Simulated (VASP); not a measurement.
# NaSr2 (Pn-3m) in VASP: single point with PBE

Aim: the single point of NaSr2 with PBE.

All numbers are computed with VASP 6.6.1; they aren't measurements. Logs are shortened: lines on timing, memory, paths and dates and some standing lists are left out, and cuts for length are marked.

## Step 1: The cell of the first run

The structure is cubic, space group Pn-3m (No. 224). The conventional cell has a = 7.314 Å, b = 7.314 Å, c = 7.314 Å, α = 90.00°, β = 90.00°, γ = 90.00°. Na (site symmetry -43m) has 4 Sr at 3.17 Å within 4.2 Å. Within 4.2 Å of Sr (site symmetry -3m) lie 2 Na at 3.17 Å.

The cell was generated, and may not be a known phase.

## Step 2: Single point, PBE

Input file INCAR:

```
SYSTEM = NaSr2
PREC     = Accurate       ! precision mode
ENCUT    = 500            ! plane-wave cutoff, eV
EDIFF    = 1E-6           ! SCF threshold, eV
ISMEAR   = 0              ! smearing method
SIGMA    = 0.2            ! smearing width, eV
LREAL    = .False.        ! projectors in reciprocal space
LASPH    = .True.         ! aspherical terms in the spheres
NELM     = 120            ! most SCF steps
ALGO     = Normal         ! electronic algorithm
ISIF     = 2              ! what is computed and relaxed
LWAVE    = .False.        ! write WAVECAR
LCHARG   = .False.        ! write CHGCAR
GGA      = PE             ! functional
NBANDS   = 36             ! bands
GGA_COMPAT= .False.
```

Input file KPOINTS:

```
regular mesh
0
Gamma
  3 3 3
  0 0 0
```

Input file POSCAR:

```
NaSr2
1.0
    7.3144252389      0.0000000000      0.0000000000
    0.0000000000      7.3144252389      0.0000000000
    0.0000000000      0.0000000000      7.3144252389
Na Sr
2 4
Direct
    0.0000000000      0.0000000000      0.0000000000
    0.5000000000      0.5000000000      0.5000000000
    0.7500000000      0.7500000000      0.7500000000
    0.2500000000      0.2500000000      0.7500000000
    0.2500000000      0.7500000000      0.2500000000
    0.7500000000      0.2500000000      0.2500000000
```

Potentials or basis: VASP PAW PBE potentials, release 64 (Na_pv, Sr_sv).

Launch:

```
> cat potpaw_PBE.64/Na_pv/POTCAR potpaw_PBE.64/Sr_sv/POTCAR > POTCAR
> mpirun -np 1 vasp_std > vasp.out
```

OUTCAR:

```text
SYSTEM = NaSr2
   PREC = Accurate
   ENCUT = 500
   EDIFF = 1E-6
   ISMEAR = 0
   LREAL = .False.
   LASPH = .True.
   NELM = 120
   ISIF = 2
   GGA = PE

 ion  position               nearest neighbor table
   1  0.000  0.000  0.000-   3 3.17   4 3.17   5 3.17   6 3.17
   2  0.500  0.500  0.500-   3 3.17   4 3.17   5 3.17   6 3.17
   3  0.750  0.750  0.750-   1 3.17   2 3.17
   4  0.250  0.250  0.750-   1 3.17   2 3.17
   5  0.250  0.750  0.250-   1 3.17   2 3.17
   6  0.750  0.250  0.250-   1 3.17   2 3.17

  LATTYP: Found a simple cubic cell.
 ALAT       =     7.3144252389

  Lattice vectors:

 A1 = (   7.3144252389,   0.0000000000,   0.0000000000)
 A2 = (   0.0000000000,   7.3144252389,   0.0000000000)
 A3 = (   0.0000000000,   0.0000000000,   7.3144252389)

Analysis of symmetry for initial positions (statically):
=====================================================================
 Subroutine PRICEL returns:
 Original cell was already a primitive cell.

 Routine SETGRP: Setting up the symmetry group for a
 simple cubic supercell.

 Subroutine GETGRP returns: Found 48 space group operations
 (whereof 24 operations were pure point group operations)
 out of a pool of 48 trial point group operations.

The static configuration has the point symmetry T_d .
 The point group associated with its full space group is O_h .

Analysis of symmetry for dynamics (positions and initial velocities):
=====================================================================
 Subroutine PRICEL returns:
 Original cell was already a primitive cell.

 Routine SETGRP: Setting up the symmetry group for a
 simple cubic supercell.

 Subroutine GETGRP returns: Found 48 space group operations
 (whereof 24 operations were pure point group operations)
 out of a pool of 48 trial point group operations.

The dynamic configuration has the point symmetry T_d .
 The point group associated with its full space group is O_h .

 Subroutine INISYM returns: Found 48 space group operations
 (whereof 24 operations are pure point group operations),
 and found     1 'primitive' translations

----------------------------------------------------------------------------------------

                                     Primitive cell

  volume of cell :     391.3277

  direct lattice vectors                    reciprocal lattice vectors
     7.314425239  0.000000000  0.000000000     0.136716142  0.000000000  0.000000000
     0.000000000  7.314425239  0.000000000     0.000000000  0.136716142  0.000000000
     0.000000000  0.000000000  7.314425239     0.000000000  0.000000000  0.136716142

  length of vectors
     7.314425239  7.314425239  7.314425239     0.136716142  0.136716142  0.136716142

  position of ions in fractional coordinates (direct lattice)
     0.000000000  0.000000000  0.000000000
     0.500000000  0.500000000  0.500000000
     0.750000000  0.750000000  0.750000000
     0.250000000  0.250000000  0.750000000
     0.250000000  0.750000000  0.250000000
     0.750000000  0.250000000  0.250000000

  ion indices of the primitive-cell ions
   primitive index   ion index
                 1           1
                 2           2
                 3           3
                 4           4
                 5           5
                 6           6

----------------------------------------------------------------------------------------

 KPOINTS: regular mesh

Automatic generation of k-mesh.
 Grid dimensions read from file:
 generate k-points for:    3    3    3

 Generating k-lattice:

  Cartesian coordinates                     Fractional coordinates (reciprocal lattice)
     0.045572047  0.000000000  0.000000000     0.333333333  0.000000000  0.000000000
     0.000000000  0.045572047  0.000000000     0.000000000  0.333333333  0.000000000
     0.000000000  0.000000000  0.045572047     0.000000000  0.000000000  0.333333333

  Length of vectors
     0.045572047  0.045572047  0.045572047

  Shift w.r.t. Gamma in fractional coordinates (k-lattice)
     0.000000000  0.000000000  0.000000000

 Subroutine IBZKPT returns following result:
 ===========================================

 Found      4 irreducible k-points:

 Following reciprocal coordinates:
            Coordinates               Weight
  0.000000  0.000000  0.000000      1.000000
  0.333333  0.000000  0.000000      6.000000
  0.333333  0.333333  0.000000     12.000000
  0.333333  0.333333  0.333333      8.000000
   k-points           NKPTS =      4   k-points in BZ     NKDIM =      4   number of bands    NBANDS=     36
   number of dos      NEDOS =    301   number of ions     NIONS =      6
   total plane-waves  NPLWV = 157464
   dimension x,y,z NGX =    54 NGY =   54 NGZ =   54
   dimension x,y,z NGXF=   108 NGYF=  108 NGZF=  108
   ions per type =               2   4
   NGX,Y,Z   is equivalent  to a cutoff of  12.27, 12.27, 12.27 a.u.
   NGXF,Y,Z  is equivalent  to a cutoff of  24.55, 24.55, 24.55 a.u.
 SYSTEM =  NaSr2
   PREC   = accura    normal or accurate (medium, high low for compatibility)
   ISTART =      0    job   : 0-new  1-cont  2-samecut
   ICHARG =      2    charge: 1-file 2-atom 10-const
   ISPIN  =      1    spin polarized calculation?
   LNONCOLLINEAR =      F non collinear calculations
   LSORBIT =      F    spin-orbit coupling
   LASPH  =      T    aspherical Exc in radial PAW
   ENCUT  =  500.0 eV  36.75 Ry    6.06 a.u.  13.34 13.34 13.34*2*pi/ulx,y,z
   NELM   =    120;   NELMIN=  2; NELMDL= -5     # of ELM steps
   EDIFF  = 0.1E-05   stopping-criterion for ELM
   LREAL  =      F    real-space projection
[... 7 lines left out ...]
   TEBEG  =    0.0;   TEEND  =   0.0 temperature during run
   PSTRESS=    0.0 pullay stress
   NELECT =      54.0000    total number of electrons
   NUPDOWN=      -1.0000    fix difference up-down
   EMIN   =  10.00;   EMAX   =-10.00  energy-range for DOS
   EFERMI =   0.00;   METHOD = LEGACY
   ISMEAR =     0;   SIGMA  =   0.20  broadening in eV -4-tet -1-fermi 0-gaus
   EFERMI_NEDOS =   21; number of points for ismear=-14 and -15
   IALGO  =     38    algorithm
   IMIX   =      4    mixing-type and parameters
     AMIX     =   0.40;   BMIX     =  1.00
     AMIX_MAG =   1.60;   BMIX_MAG =  1.00
  volume/ion in A,a.u.               =      65.22       440.13
  Fermi-wavevector in a.u.,A,eV,Ry     =   0.845978  1.598667  9.737407  0.715679
  Thomas-Fermi vector in A             =   1.961252
   LORBIT       =      0    0 simple, 1 ext, 2 COOP (PROOUT), +10 PAW based schemes
   GGA     = PE    functional components
   LHFCALC =     F    Hartree Fock is set to
   AEXX    =    0.0000 exact exchange contribution
   IVDW    =     0    specifies the selected vdW correction
   LEPSILON=     F    determine dielectric tensor
   LRPA    =     F    only Hartree local field effects (RPA)
 non-spin polarized calculation
 Gauss-broadening in eV      SIGMA  =   0.20
  energy-cutoff  :      500.00
  volume of cell :      391.33
 maximum number of plane-waves:      9939
 NGX is ok and might be reduce to    54

 number of electron      53.9999973 magnetization

 Free energy of the ion-electron system (eV)
  ---------------------------------------------------
  ext. energy  EPLUGINS =         0.00000000
  ---------------------------------------------------
  free energy    TOTEN  =        -5.33672994 eV

  energy without entropy =       -5.17133955  energy(sigma->0) =       -5.25403475

 E-fermi :   0.4346     XC(G=0):  -6.2857

 val. band max:        0.3878379647   @ k =   0.3333   0.0000   0.0000
 cond. band min:       0.5241948144   @ k =   0.3333   0.3333   0.0000
 fundamental gap:      0.1363568497
 Fermi energy:         0.4346440933

 k-point     1 :       0.0000    0.0000    0.0000
  band No.  band energies     occupation
      1     -37.0717      2.00000
      2     -37.0709      2.00000
      3     -37.0709      2.00000
      4     -37.0709      2.00000
      5     -24.7727      2.00000
      6     -24.7727      2.00000
      7     -24.7727      2.00000
      8     -24.7701      2.00000
      9     -24.7701      2.00000
     10     -24.7701      2.00000
     11     -19.0667      2.00000
     12     -19.0453      2.00000
     13     -19.0453      2.00000
     14     -19.0453      2.00000
     15     -19.0149      2.00000
     16     -19.0149      2.00000
     17     -19.0034      2.00000
     18     -19.0034      2.00000
     19     -19.0034      2.00000
     20     -18.9984      2.00000
     21     -18.9984      2.00000
     22     -18.9984      2.00000
     23      -2.6590      2.00000
     24      -0.1429      1.99996
     25      -0.1429      1.99996
     26      -0.1429      1.99996
     27       0.0536      1.99294
     28       0.6942      0.06648
     29       0.8121      0.00761
     30       0.8121      0.00761
     31       1.0022      0.00006
     32       1.0022      0.00006
     33       1.9479      0.00000
     34       1.9479      0.00000
     35       1.9479      0.00000
     36       2.7995      0.00000

 k-point     2 :       0.3333    0.0000    0.0000
  band No.  band energies     occupation
      1     -37.0715      2.00000
      2     -37.0711      2.00000
      3     -37.0709      2.00000
      4     -37.0709      2.00000
      5     -24.7727      2.00000
      6     -24.7727      2.00000
      7     -24.7721      2.00000
      8     -24.7708      2.00000
      9     -24.7701      2.00000
     10     -24.7701      2.00000
     11     -19.0613      2.00000
     12     -19.0506      2.00000
     13     -19.0452      2.00000
     14     -19.0452      2.00000
     15     -19.0120      2.00000
     16     -19.0109      2.00000
     17     -19.0063      2.00000
     18     -19.0026      2.00000
     19     -19.0026      2.00000
     20     -19.0026      2.00000
     21     -18.9993      2.00000
     22     -18.9993      2.00000
     23      -2.3019      2.00000
     24      -1.3025      2.00000
     25       0.2127      1.88348
     26       0.2127      1.88348
     27       0.3878      1.25933
     28       0.6015      0.23805
     29       0.8368      0.00446
     30       0.9293      0.00047
     31       1.1285      0.00000
     32       1.3229      0.00000
     33       1.3229      0.00000
     34       1.3779      0.00000
     35       1.7082      0.00000
     36       2.1833      0.00000

 k-point     3 :       0.3333    0.3333    0.0000
  band No.  band energies     occupation
      1     -37.0714      2.00000
      2     -37.0711      2.00000
      3     -37.0710      2.00000
      4     -37.0709      2.00000
      5     -24.7727      2.00000
      6     -24.7727      2.00000
      7     -24.7717      2.00000
      8     -24.7711      2.00000
      9     -24.7701      2.00000
     10     -24.7701      2.00000
     11     -19.0588      2.00000
     12     -19.0535      2.00000
     13     -19.0450      2.00000
     14     -19.0450      2.00000
     15     -19.0107      2.00000
     16     -19.0093      2.00000
     17     -19.0078      2.00000
     18     -19.0050      2.00000
     19     -19.0027      2.00000
     20     -19.0007      2.00000
     21     -19.0006      2.00000
     22     -18.9989      2.00000
     23      -1.9650      2.00000
     24      -1.1593      2.00000
     25      -0.7889      2.00000
     26      -0.1302      1.99994
     27       0.5242      0.52659
     28       0.6945      0.06619
     29       0.9068      0.00084
     30       0.9958      0.00007
     31       1.0653      0.00001
     32       1.3108      0.00000
     33       1.3907      0.00000
     34       1.8238      0.00000
     35       2.0831      0.00000
     36       2.1604      0.00000

 k-point     4 :       0.3333    0.3333    0.3333
  band No.  band energies     occupation
      1     -37.0713      2.00000
      2     -37.0711      2.00000
      3     -37.0711      2.00000
      4     -37.0710      2.00000
      5     -24.7727      2.00000
      6     -24.7727      2.00000
      7     -24.7722      2.00000
      8     -24.7706      2.00000
      9     -24.7701      2.00000
     10     -24.7701      2.00000
     11     -19.0637      2.00000
     12     -19.0488      2.00000
     13     -19.0453      2.00000
     14     -19.0453      2.00000
     15     -19.0119      2.00000
     16     -19.0119      2.00000
     17     -19.0097      2.00000
     18     -19.0017      2.00000
     19     -19.0017      2.00000
     20     -18.9999      2.00000
     21     -18.9990      2.00000
     22     -18.9990      2.00000
     23      -1.6739      2.00000
     24      -1.0539      2.00000
     25      -0.5522      2.00000
     26      -0.5522      2.00000
     27       0.0213      1.99653
     28       0.3756      1.32362
     29       0.3756      1.32362
     30       0.8364      0.00450
     31       1.4176      0.00000
     32       1.6086      0.00000
     33       1.6086      0.00000
     34       1.8821      0.00000
     35       1.8822      0.00000
     36       2.1658      0.00000

------------------------ aborting loop because EDIFF is reached ----------------------------------------

  FORCE on cell =-STRESS in cart. coord.  units (eV):
  Direction    XX          YY          ZZ          XY          YZ          ZX
  --------------------------------------------------------------------------------------
  -------------------------------------------------------------------------------------
  Total        0.2692758      0.2692758      0.2692758      0.0000000      0.0000000      0.0000000
  in kB        1.1024712      1.1024712      1.1024712      0.0000000      0.0000000      0.0000000
  external PRESSURE =       1.1024712 kB  Pullay stress =       0.0000000 kB

 VOLUME and BASIS-vectors are now :
 -----------------------------------------------------------------------------
  energy-cutoff  :      500.00
  volume of cell :      391.33
      direct lattice vectors                 reciprocal lattice vectors
     7.314425239  0.000000000  0.000000000     0.136716142  0.000000000  0.000000000
     0.000000000  7.314425239  0.000000000     0.000000000  0.136716142  0.000000000
     0.000000000  0.000000000  7.314425239     0.000000000  0.000000000  0.136716142

 POSITION                                       TOTAL-FORCE (eV/Angst)
 -----------------------------------------------------------------------------------
      0.00000      0.00000      0.00000         0.000000     -0.000000      0.000000
      3.65721      3.65721      3.65721         0.000000     -0.000000     -0.000000
      5.48582      5.48582      5.48582        -0.000000     -0.000000     -0.000000
      1.82861      1.82861      5.48582        -0.000000      0.000000     -0.000000
      1.82861      5.48582      1.82861         0.000000     -0.000000      0.000000
      5.48582      1.82861      1.82861        -0.000000     -0.000000      0.000000
 -----------------------------------------------------------------------------------
    total drift:                                0.000000     -0.000000      0.000000

  FREE ENERGIE OF THE ION-ELECTRON SYSTEM (eV)
  ---------------------------------------------------
  free  energy   TOTEN  =        -5.3367299422 eV

  energy  without entropy=       -5.1713395534  energy(sigma->0) =       -5.25403475
```

It took 64 s on 1 thread of Intel Xeon 8481C, shared host; peak memory 0.41 GiB.

What came out:

```yaml
Free_energy: -5.3367 eV
Pressure: 0.1 GPa
Band_gap_on_the_k_mesh: zero (bands 27 and 28 overlap by 0.15 eV)
```

The gap in the log of VASP goes by the Fermi energy; the results here count the filled bands.